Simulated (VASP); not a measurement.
# TlCl (Pm-3m) in VASP: further runs

TlCl is run at these levels: r2SCAN, PBE; tasks: single point.

Everything below comes from runs of VASP 6.6.1. Logs are shortened: lines on timing, memory, paths and dates and some standing lists are left out, and cuts for length are marked.

## 1. The cell of the first run

Symmetry: Pm-3m, No. 221, cubic system. The conventional cell has a = 3.884 Å, b = 3.884 Å, c = 3.884 Å, α = 90.00°, β = 90.00°, γ = 90.00°. Tl (site symmetry m-3m) has 8 Cl at 3.36 Å and 6 Tl at 3.88 Å within 4.4 Å. Cl (site symmetry m-3m) has 8 Tl at 3.36 Å and 6 Cl at 3.88 Å within 4.4 Å.

## 2. Single point, r2SCAN (29.31 Å³/atom)

Contents of POSCAR:

```
TlCl
1.0
    3.8844531542      0.0000000000      0.0000000000
    0.0000000000      3.8844531542      0.0000000000
    0.0000000000      0.0000000000      3.8844531542
Tl Cl
1 1
Direct
    0.0000000000      0.0000000000      0.0000000000
    0.5000000000      0.5000000000      0.5000000000
```

Contents of INCAR.step1:

```
PREC = Accurate ; ENCUT = 550
ISMEAR = -1 ; SIGMA = 0.05
LREAL = False ; LASPH = True
NELM = 120 ; NBANDS = 17
GGA = PE ; ALGO = Normal
EDIFF = 1E-5 ; LWAVE = True
LCHARG = False ; GGA_COMPAT = False
```

Contents of INCAR.step2:

```
PREC = Accurate ; ENCUT = 550
EDIFF = 1E-6 ; ISMEAR = -1
SIGMA = 0.05 ; LREAL = False
LASPH = True ; NELM = 120
ALGO = Normal ; ISIF = 2
LWAVE = False ; LCHARG = False
METAGGA = R2SCAN ; LMIXTAU = True
NBANDS = 17 ; ISTART = 1
GGA_COMPAT = False
```

Contents of KPOINTS:

```
Automatic mesh
0
Gamma
  7 7 7
```

Potentials or basis: VASP PAW PBE potentials, release 64 (Tl_d, Cl).

On the command line:

```console
$ cat potpaw_PBE.64/Tl_d/POTCAR potpaw_PBE.64/Cl/POTCAR > POTCAR
$ cp INCAR.step1 INCAR
$ mpirun -np 1 vasp_std > vasp.out
$ cp INCAR.step2 INCAR
$ mpirun -np 1 vasp_std > vasp.out
```

OUTCAR:

```text
PREC = Accurate
   ENCUT = 550
   EDIFF = 1E-6
   ISMEAR = -1
   LREAL = False
   LASPH = True
   NELM = 120
   ISIF = 2
   METAGGA = R2SCAN
   ISTART = 1

 ion  position               nearest neighbor table
   1  0.000  0.000  0.000-   2 3.36   2 3.36   2 3.36   2 3.36   2 3.36   2 3.36   2 3.36   2 3.36

   2  0.500  0.500  0.500-   1 3.36   1 3.36   1 3.36   1 3.36   1 3.36   1 3.36   1 3.36   1 3.36

  LATTYP: Found a simple cubic cell.
 ALAT       =     3.8844531542

  Lattice vectors:

 A1 = (   3.8844531542,   0.0000000000,   0.0000000000)
 A2 = (   0.0000000000,   3.8844531542,   0.0000000000)
 A3 = (   0.0000000000,   0.0000000000,   3.8844531542)

Analysis of symmetry for initial positions (statically):
=====================================================================
 Subroutine PRICEL returns:
 Original cell was already a primitive cell.

 Routine SETGRP: Setting up the symmetry group for a
 simple cubic supercell.

 Subroutine GETGRP returns: Found 48 space group operations
 (whereof 48 operations were pure point group operations)
 out of a pool of 48 trial point group operations.

The static configuration has the point symmetry O_h .

Analysis of symmetry for dynamics (positions and initial velocities):
=====================================================================
 Subroutine PRICEL returns:
 Original cell was already a primitive cell.

 Routine SETGRP: Setting up the symmetry group for a
 simple cubic supercell.

 Subroutine GETGRP returns: Found 48 space group operations
 (whereof 48 operations were pure point group operations)
 out of a pool of 48 trial point group operations.

The dynamic configuration has the point symmetry O_h .

 Subroutine INISYM returns: Found 48 space group operations
 (whereof 48 operations are pure point group operations),
 and found     1 'primitive' translations

----------------------------------------------------------------------------------------

                                     Primitive cell

  volume of cell :      58.6124

  direct lattice vectors                    reciprocal lattice vectors
     3.884453154  0.000000000  0.000000000     0.257436494  0.000000000  0.000000000
     0.000000000  3.884453154  0.000000000     0.000000000  0.257436494  0.000000000
     0.000000000  0.000000000  3.884453154     0.000000000  0.000000000  0.257436494

  length of vectors
     3.884453154  3.884453154  3.884453154     0.257436494  0.257436494  0.257436494

  position of ions in fractional coordinates (direct lattice)
     0.000000000  0.000000000  0.000000000
     0.500000000  0.500000000  0.500000000

  ion indices of the primitive-cell ions
   primitive index   ion index
                 1           1
                 2           2

----------------------------------------------------------------------------------------

 KPOINTS: Automatic mesh

Automatic generation of k-mesh.
 Grid dimensions read from file:
 generate k-points for:    7    7    7

 Generating k-lattice:

  Cartesian coordinates                     Fractional coordinates (reciprocal lattice)
     0.036776642  0.000000000  0.000000000     0.142857143  0.000000000  0.000000000
     0.000000000  0.036776642  0.000000000     0.000000000  0.142857143  0.000000000
     0.000000000  0.000000000  0.036776642     0.000000000  0.000000000  0.142857143

  Length of vectors
     0.036776642  0.036776642  0.036776642

  Shift w.r.t. Gamma in fractional coordinates (k-lattice)
     0.000000000  0.000000000  0.000000000

 Subroutine IBZKPT returns following result:
 ===========================================

 Found     20 irreducible k-points:

 Following reciprocal coordinates:
            Coordinates               Weight
  0.000000  0.000000  0.000000      1.000000
  0.142857  0.000000  0.000000      6.000000
  0.285714  0.000000  0.000000      6.000000
  0.428571  0.000000  0.000000      6.000000
  0.142857  0.142857  0.000000     12.000000
  0.285714  0.142857  0.000000     24.000000
[... 12 lines left out ...]
  0.428571  0.428571  0.285714     24.000000
  0.428571  0.428571  0.428571      8.000000
   k-points           NKPTS =     20   k-points in BZ     NKDIM =     20   number of bands    NBANDS=     17
   number of dos      NEDOS =    301   number of ions     NIONS =      2
   total plane-waves  NPLWV =  27000
   dimension x,y,z NGX =    30 NGY =   30 NGZ =   30
   dimension x,y,z NGXF=    60 NGYF=   60 NGZF=   60
   ions per type =               1   1
   NGX,Y,Z   is equivalent  to a cutoff of  12.84, 12.84, 12.84 a.u.
   NGXF,Y,Z  is equivalent  to a cutoff of  25.68, 25.68, 25.68 a.u.
 SYSTEM =  unknown system
   PREC   = accura    normal or accurate (medium, high low for compatibility)
   ISTART =      1    job   : 0-new  1-cont  2-samecut
   ICHARG =      0    charge: 1-file 2-atom 10-const
   ISPIN  =      1    spin polarized calculation?
   LNONCOLLINEAR =      F non collinear calculations
   LSORBIT =      F    spin-orbit coupling
   LASPH  =      T    aspherical Exc in radial PAW
   ENCUT  =  550.0 eV  40.42 Ry    6.36 a.u.   7.43  7.43  7.43*2*pi/ulx,y,z
   NELM   =    120;   NELMIN=  2; NELMDL=  0     # of ELM steps
   EDIFF  = 0.1E-05   stopping-criterion for ELM
   LREAL  =      F    real-space projection
   EDIFFG = 0.1E-04   stopping-criterion for IOM
   NSW    =      0    number of steps for IOM
   IBRION =     -1    ionic relax: 0-MD 1-quasi-New 2-CG
   NFREE  =      0    steps in history (QN), initial steepest desc. (CG)
   ISIF   =      2    stress and relaxation
   ISYM   =      2    0-nonsym 1-usesym 2-fastsym
   POTIM  = 0.5000    time-step for ionic-motion
   TEBEG  =    0.0;   TEEND  =   0.0 temperature during run
   PSTRESS=    0.0 pullay stress
   NELECT =      20.0000    total number of electrons
   NUPDOWN=      -1.0000    fix difference up-down
   EMIN   =  10.00;   EMAX   =-10.00  energy-range for DOS
   EFERMI =   0.00;   METHOD = LEGACY
   ISMEAR =    -1;   SIGMA  =   0.05  broadening in eV -4-tet -1-fermi 0-gaus
   EFERMI_NEDOS =   21; number of points for ismear=-14 and -15
   IALGO  =     38    algorithm
   IMIX   =      4    mixing-type and parameters
     AMIX     =   0.40;   BMIX     =  1.00
     AMIX_MAG =   1.60;   BMIX_MAG =  1.00
  volume/ion in A,a.u.               =      29.31       197.77
  Fermi-wavevector in a.u.,A,eV,Ry     =   1.143988  2.161825 17.806072  1.308709
  Thomas-Fermi vector in A             =   2.280682
   LORBIT       =      0    0 simple, 1 ext, 2 COOP (PROOUT), +10 PAW based schemes
   METAGGA = R2SCAN    functional components
   LHFCALC =     F    Hartree Fock is set to
   AEXX    =    0.0000 exact exchange contribution
   IVDW    =     0    specifies the selected vdW correction
   LEPSILON=     F    determine dielectric tensor
   LRPA    =     F    only Hartree local field effects (RPA)
 non-spin polarized calculation
  energy-cutoff  :      550.00
  volume of cell :       58.61
 maximum number of plane-waves:      1743
 NGX is ok and might be reduce to    30
   NGX = 15   NGY = 15   NGZ = 15

 number of electron      19.9999995 magnetization

 Free energy of the ion-electron system (eV)
  ---------------------------------------------------
  ext. energy  EPLUGINS =         0.00000000
  ---------------------------------------------------
  free energy    TOTEN  =       -61.54372926 eV

  energy without entropy =      -61.54372926  energy(sigma->0) =      -61.54372926

 E-fermi :   2.8824     XC(G=0):  -9.4295

 val. band max:        1.8393551393   @ k =   0.4286   0.0000   0.0000
 cond. band min:       4.8351957377   @ k =   0.4286   0.0000   0.0000
 fundamental gap:      2.9958405984
 Fermi energy:         2.8823812107

 k-point     1 :       0.0000    0.0000    0.0000
  band No.  band energies     occupation
      1     -12.1845      2.00000
      2      -8.2138      2.00000
      3      -8.2138      2.00000
      4      -7.9889      2.00000
      5      -7.9889      2.00000
      6      -7.9889      2.00000
[... 9 lines left out ...]
     16      14.8647      0.00000
     17      16.9028      0.00000

 k-point     2 :       0.1429    0.0000    0.0000
  band No.  band energies     occupation
      1     -12.1451      2.00000
      2      -8.2115      2.00000
      3      -8.1836      2.00000
      4      -8.0021      2.00000
      5      -8.0021      2.00000
      6      -7.9877      2.00000
[... 9 lines left out ...]
     16      15.9101      0.00000
     17      16.7075      0.00000

 k-point     3 :       0.2857    0.0000    0.0000
  band No.  band energies     occupation
      1     -12.0534      2.00000
      2      -8.2065      2.00000
      3      -8.1173      2.00000
      4      -8.0316      2.00000
      5      -8.0316      2.00000
      6      -7.9850      2.00000
[... 9 lines left out ...]
     16      15.4185      0.00000
     17      16.9135      0.00000

 k-point     4 :       0.4286    0.0000    0.0000
  band No.  band energies     occupation
      1     -11.9767      2.00000
      2      -8.2024      2.00000
      3      -8.0664      2.00000
      4      -8.0550      2.00000
      5      -8.0550      2.00000
      6      -7.9828      2.00000
[... 9 lines left out ...]
     16      15.7567      0.00000
     17      16.9129      0.00000
[... 263 lines left out ...]
      1     -11.8261      2.00000
      2      -8.1055      2.00000
      3      -8.0741      2.00000
      4      -8.0432      2.00000
      5      -8.0333      2.00000
      6      -7.9847      2.00000
[... 9 lines left out ...]
     16      14.4693      0.00000
     17      18.3057      0.00000

 k-point    19 :       0.4286    0.4286    0.2857
  band No.  band energies     occupation
      1     -11.7767      2.00000
      2      -8.1106      2.00000
      3      -8.1003      2.00000
      4      -8.0670      2.00000
      5      -8.0130      2.00000
      6      -7.9494      2.00000
[... 9 lines left out ...]
     16      14.7807      0.00000
     17      18.8351      0.00000

 k-point    20 :       0.4286    0.4286    0.4286
  band No.  band energies     occupation
      1     -11.7191      2.00000
      2      -8.1342      2.00000
      3      -8.1342      2.00000
      4      -8.1135      2.00000
      5      -7.9480      2.00000
      6      -7.9480      2.00000
[... 9 lines left out ...]
     16      15.1357      0.00000
     17      19.8270      0.00000

------------------------ aborting loop because EDIFF is reached ----------------------------------------

  FORCE on cell =-STRESS in cart. coord.  units (eV):
  Direction    XX          YY          ZZ          XY          YZ          ZX
  --------------------------------------------------------------------------------------
  -------------------------------------------------------------------------------------
  Total       -0.3559866     -0.3559866     -0.3559866      0.0000000      0.0000000      0.0000000
  in kB       -9.7309345     -9.7309345     -9.7309345      0.0000000      0.0000000      0.0000000
  external PRESSURE =      -9.7309345 kB  Pullay stress =       0.0000000 kB

 VOLUME and BASIS-vectors are now :
 -----------------------------------------------------------------------------
  energy-cutoff  :      550.00
  volume of cell :       58.61
      direct lattice vectors                 reciprocal lattice vectors
     3.884453154  0.000000000  0.000000000     0.257436494  0.000000000  0.000000000
     0.000000000  3.884453154  0.000000000     0.000000000  0.257436494  0.000000000
     0.000000000  0.000000000  3.884453154     0.000000000  0.000000000  0.257436494

 POSITION                                       TOTAL-FORCE (eV/Angst)
 -----------------------------------------------------------------------------------
      0.00000      0.00000      0.00000         0.000000      0.000000      0.000000
      1.94223      1.94223      1.94223         0.000000      0.000000      0.000000
 -----------------------------------------------------------------------------------
    total drift:                                0.000000      0.000000     -0.000000

  FREE ENERGIE OF THE ION-ELECTRON SYSTEM (eV)
  ---------------------------------------------------
  free  energy   TOTEN  =       -61.5437292639 eV

  energy  without entropy=      -61.5437292639  energy(sigma->0) =      -61.54372926
```

Run time: 52 s. Hardware: 1 thread of Intel Xeon Platinum 8488C (Sapphire Rapids), shared host; peak memory 0.18 GiB.

Results:

```
Free energy            : -61.5437 eV
Pressure               : -1.0 GPa
Band gap on the k mesh : 3.00 eV
```

Caveat: the PAW data sets were made with another functional, which shifts forces and pressure a little; spin-orbit coupling is left out, which moves the levels of the heavy elements; an odd mesh through Γ misses points on the zone boundary, where band edges can lie.

## 3. Single point, r2SCAN (29.87 Å³/atom)

This run uses another cell than the first one, of 29.87 Å³/atom.

Contents of POSCAR:

```
TlCl
1.0
    3.9091955612      0.0000000000      0.0000000000
    0.0000000000      3.9091955612      0.0000000000
    0.0000000000      0.0000000000      3.9091955612
Tl Cl
1 1
Direct
    0.0000000000      0.0000000000      0.0000000000
    0.5000000000      0.5000000000      0.5000000000
```

Contents of INCAR.step1:

```
PREC     = Accurate       # precision mode
ENCUT    = 550            # plane-wave cutoff, eV
ISMEAR   = -1             # smearing method
SIGMA    = 0.05           # smearing width, eV
LREAL    = False          # projectors in reciprocal space
LASPH    = True           # aspherical terms in the spheres
NELM     = 120            # most SCF steps
NBANDS   = 17             # bands
GGA      = PE             # functional
ALGO     = Normal         # electronic algorithm
EDIFF    = 1E-5           # SCF threshold, eV
LWAVE    = True           # write WAVECAR
LCHARG   = False          # write CHGCAR
GGA_COMPAT= False
```

Contents of INCAR.step2:

```
PREC     = Accurate       # precision mode
ENCUT    = 550            # plane-wave cutoff, eV
EDIFF    = 1E-6           # SCF threshold, eV
ISMEAR   = -1             # smearing method
SIGMA    = 0.05           # smearing width, eV
LREAL    = False          # projectors in reciprocal space
LASPH    = True           # aspherical terms in the spheres
NELM     = 120            # most SCF steps
ALGO     = Normal         # electronic algorithm
ISIF     = 2              # what is computed and relaxed
LWAVE    = False          # write WAVECAR
LCHARG   = False          # write CHGCAR
METAGGA  = R2SCAN         # meta-GGA
LMIXTAU  = True         
NBANDS   = 17             # bands
ISTART   = 1            
GGA_COMPAT= False
```

KPOINTS is that of step 2.

Potentials or basis: VASP PAW PBE potentials, release 64 (Tl_d, Cl).

On the command line:

```console
$ cat potpaw_PBE.64/Tl_d/POTCAR potpaw_PBE.64/Cl/POTCAR > POTCAR
$ cp INCAR.step1 INCAR
$ mpirun -np 1 vasp_std > vasp.out
$ cp INCAR.step2 INCAR
$ mpirun -np 1 vasp_std > vasp.out
```

Run time: 57 s. Hardware: 1 thread of Intel Xeon Platinum 8488C (Sapphire Rapids), shared host; peak memory 0.18 GiB.

It converged, with:

* Free energy: -61.5358 eV
* Pressure: -1.4 GPa
* Band gap on the k mesh: 3.02 eV

Levels at points of the mesh, in eV from the valence-band top:
| k point | band 7 | band 8 | band 9 | band 10 | band 11 | band 12 | band 13 | band 14 |
| --- | --- | --- | --- | --- | --- | --- | --- | --- |
| (0.00, 0.00, 0.00) | -4.24 | -1.20 | -1.20 | -1.20 | 8.26 | 8.26 | 8.26 | 8.64 |

Caveat: the PAW data sets were made with another functional, which shifts forces and pressure a little; spin-orbit coupling is left out, which moves the levels of the heavy elements; an odd mesh through Γ misses points on the zone boundary, where band edges can lie.

## 4. Single point, PBE

This run uses another cell than the first one, of 28.18 Å³/atom.

Contents of INCAR:

```
SYSTEM = TlCl
PREC     = Accurate       ! precision mode
ENCUT    = 500            ! plane-wave cutoff, eV
EDIFF    = 1E-6           ! SCF threshold, eV
ISMEAR   = -1             ! smearing method
SIGMA    = 0.02           ! smearing width, eV
LREAL    = .False.        ! projectors in reciprocal space
LASPH    = .True.         ! aspherical terms in the spheres
NELM     = 120            ! most SCF steps
ALGO     = Normal         ! electronic algorithm
ISIF     = 2              ! what is computed and relaxed
LWAVE    = .False.        ! write WAVECAR
LCHARG   = .False.        ! write CHGCAR
GGA      = PE             ! functional
NBANDS   = 17             ! bands
GGA_COMPAT= .False.
```

Contents of KPOINTS:

```
Automatic mesh
0
Gamma
  6 6 6
  0 0 0
```

Contents of POSCAR:

```
TlCl
1.0
    3.8340000000      0.0000000000      0.0000000000
    0.0000000000      3.8340000000      0.0000000000
    0.0000000000      0.0000000000      3.8340000000
Tl Cl
1 1
Direct
    0.0000000000      0.0000000000      0.0000000000
    0.5000000000      0.5000000000      0.5000000000
```

On the command line:

```console
$ cat potpaw_PBE.64/Tl_d/POTCAR potpaw_PBE.64/Cl/POTCAR > POTCAR
$ mpirun -np 1 vasp_std > vasp.out
```

It took 9.7 s on 1 thread of AMD EPYC 7R43 (Zen 3), shared host; peak memory 0.13 GiB.

It converged, with:

```yaml
Free_energy: -6.0041 eV
Pressure: 1.2 GPa
Band_gap_on_the_k_mesh: 2.08 eV
```

Levels at points of the mesh, in eV from the valence-band top:
| k point | band 8 | band 9 | band 10 | band 11 | band 12 | band 13 |
| --- | --- | --- | --- | --- | --- | --- |
| (0.00, 0.00, 0.00) | -1.53 | -1.53 | -1.53 | 7.82 | 7.82 | 7.82 |
| (0.50, 0.00, 0.00) | -1.10 | -1.10 | 0.00 | 2.08 | 6.57 | 6.57 |
| (0.50, 0.50, 0.00) | -2.99 | -2.99 | -1.05 | 4.89 | 4.89 | 8.44 |
| (0.50, 0.50, 0.50) | -2.02 | -2.02 | -2.02 | 2.54 | 2.54 | 2.54 |

Caveat: spin-orbit coupling is left out, which moves the levels of the heavy elements. A hybrid or GW would open this gap; PBE tends to underestimate it.

## 5. Overview

```tsv
level	cell	k mesh	cutoff (eV)	smearing	gap on the mesh (eV)	pressure (GPa)
r2SCAN	a = 3.884 Å, 2 atoms	7 × 7 × 7	550	fermi-dirac 0.05 eV	3.00	-1.0
r2SCAN	a = 3.909 Å, 2 atoms	7 × 7 × 7	550	fermi-dirac 0.05 eV	3.02	-1.4
PBE	a = 3.834 Å, 2 atoms	6 × 6 × 6	500	fermi-dirac 0.02 eV	2.08	1.2
```

Alike in all rows: task single point; potentials or basis VASP PAW PBE potentials, release 64 (Tl_d, Cl); no spin polarisation.

Caveats: spin-orbit coupling is left out, which moves the levels of the heavy elements; the PAW data sets were made with another functional, which shifts forces and pressure a little (at least some runs); an odd mesh through Γ misses points on the zone boundary, where band edges can lie (at least some runs).

Absolute energies hang on the potentials; compare differences alone.
